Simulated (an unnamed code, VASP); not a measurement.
## SiO2 in VASP and in the unnamed code

File POSCAR:

```
SiO2
1.0
    5.0179359084      0.0000000000      0.0000000000
   -2.5089679542      4.3456599712      0.0000000000
    0.0000000000      0.0000000000      5.5232535207
Si O
3 6
Direct
    0.5191883662      0.5191883662      0.0000000000
    0.0000000000      0.4808116338      0.6666666667
    0.4808116338      0.0000000000      0.3333333333
    0.2479766210      0.4171699052      0.8020026013
    0.5828300948      0.8308067158      0.1353359347
    0.1691932842      0.7520233790      0.4686692680
    0.4171699052      0.2479766210      0.1979973987
    0.7520233790      0.1691932842      0.5313307320
    0.8308067158      0.5828300948      0.8646640653
```

Contents of INCAR.step1:

```
SYSTEM = SiO2
PREC     = Accurate       ! precision mode
ENCUT    = 660            ! plane-wave cutoff, eV
ISMEAR   = 0              ! smearing method
SIGMA    = 0.01           ! smearing width, eV
LREAL    = .FALSE.        ! projectors in reciprocal space
LASPH    = .TRUE.         ! aspherical terms in the spheres
NELM     = 120            ! most SCF steps
NBANDS   = 34             ! bands
GGA      = PE             ! functional
ALGO     = Normal         ! electronic algorithm
EDIFF    = 1E-5           ! SCF threshold, eV
LWAVE    = .TRUE.         ! write WAVECAR
LCHARG   = .FALSE.        ! write CHGCAR
GGA_COMPAT= .FALSE.
```

The input INCAR.step2:

```
SYSTEM = SiO2
PREC     = Accurate       ! precision mode
ENCUT    = 660            ! plane-wave cutoff, eV
EDIFF    = 1E-6           ! SCF threshold, eV
ISMEAR   = 0              ! smearing method
SIGMA    = 0.01           ! smearing width, eV
LREAL    = .FALSE.        ! projectors in reciprocal space
LASPH    = .TRUE.         ! aspherical terms in the spheres
NELM     = 120            ! most SCF steps
ALGO     = Normal         ! electronic algorithm
ISIF     = 2              ! what is computed and relaxed
LWAVE    = .FALSE.        ! write WAVECAR
LCHARG   = .TRUE.         ! write CHGCAR
METAGGA  = R2SCAN         ! meta-GGA
LMIXTAU  = .TRUE.       
LELF     = .TRUE.         ! ELF
LVHAR    = .TRUE.       
NBANDS   = 34             ! bands
ISTART   = 1            
GGA_COMPAT= .FALSE.
```

Contents of KPOINTS:

```
Automatic mesh
0
G
  6 6 6
  0 0 0
```

Input for the unnamed code:

```yaml
crystal:
  lattice:
    - [5.0179359084, 0.0, 0.0]
    - [-2.5089679542, 4.3456599712, 0.0]
    - [0.0, 0.0, 5.5232535207]
  atoms:
    - { symbol: Si, position: [0.5191883662, 0.5191883662, 0.0] }
    - { symbol: Si, position: [0.0, 0.4808116338, 0.6666666667] }
    - { symbol: Si, position: [0.4808116338, 0.0, 0.3333333333] }
    - { symbol: O, position: [0.247976621, 0.4171699052, 0.8020026013] }
    - { symbol: O, position: [0.5828300948, 0.8308067158, 0.1353359347] }
    - { symbol: O, position: [0.1691932842, 0.752023379, 0.468669268] }
    - { symbol: O, position: [0.4171699052, 0.247976621, 0.1979973987] }
    - { symbol: O, position: [0.752023379, 0.1691932842, 0.531330732] }
    - { symbol: O, position: [0.8308067158, 0.5828300948, 0.8646640653] }
kpoints:
  mp_grid: { grid: [6, 6, 6] }
  band_path:
    path:
      - [0.0, 0.0, 0.0]
      - [0.5, 0.0, 0.0]
      - [0.3333333333, 0.3333333333, 0.0]
      - [0.0, 0.0, 0.5]
      - [0.5, 0.0, 0.5]
      - [0.3333333333, 0.3333333333, 0.5]
      - [0.0, 0.0, 0.05]
      - [0.0, 0.5, 0.0]
    npoints: 1
hamiltonian:
  xc: r2scan
scf:
  occupations: { method: fixed }
  n_extra_bands: 6
output:
  forces: true
  stress: true
  eigenvalues: true
```

Change from the starting cell: hydrostatic strain +2.0%.

Alike in both runs: task single point; functional r2SCAN; k mesh 6 × 6 × 6; no spin polarisation.

|  | VASP | unnamed code |
| --- | --- | --- |
| version | VASP 6.6.1 | unnamed code |
| potentials or method | VASP PAW PBE potentials, release 64 (Si, O) | plane waves, PAW |
| plane-wave cutoff (eV) | 660 | 500 |
| occupations | gaussian, width 0.01 eV | fixed |
| valence electrons in the cell | 48 | 48 |

The unnamed code gave:

| Quantity | Value |
| --- | --- |
| gap on the k mesh at the Fermi level (eV) | 6.39 |
| pressure (GPa) | -1.9 |
| traceless stress, the component that is largest in VASP (GPa) | -0.25 |
| rms of the force components (eV/Å) | 0.002 |

**Question.** Which values does VASP return?

**Answer.** gap on the k mesh at the Fermi level (eV): 6.39; pressure (GPa): -2.0; traceless stress, the component that is largest in VASP (GPa): -0.21; rms of the force components (eV/Å): 0.009.

VASP's potentials were made for PBE, not for r2SCAN. Atom by atom the forces differ by 0.008 eV/Å (rms over components).

Cost of the runs:

|  | VASP | unnamed code |
| --- | --- | --- |
| wall time | not given | 11 s |
| run on | 1 core | 2 threads |
| processor | virtual AMD Turin | AMD EPYC 7R13 (Zen 3) |
| launch command | `mpirun -np 1 vasp_std > vasp.out` | `dft run input.yaml --threads 2 --pin off --max-ram 29491MiB --backend cpu --events-out ev --progress --plain --runs-dir out` |

Each run was timed once on a host shared with other jobs, which can slow it. A run may also have computed things that aren't shown. The unnamed code was a development build.
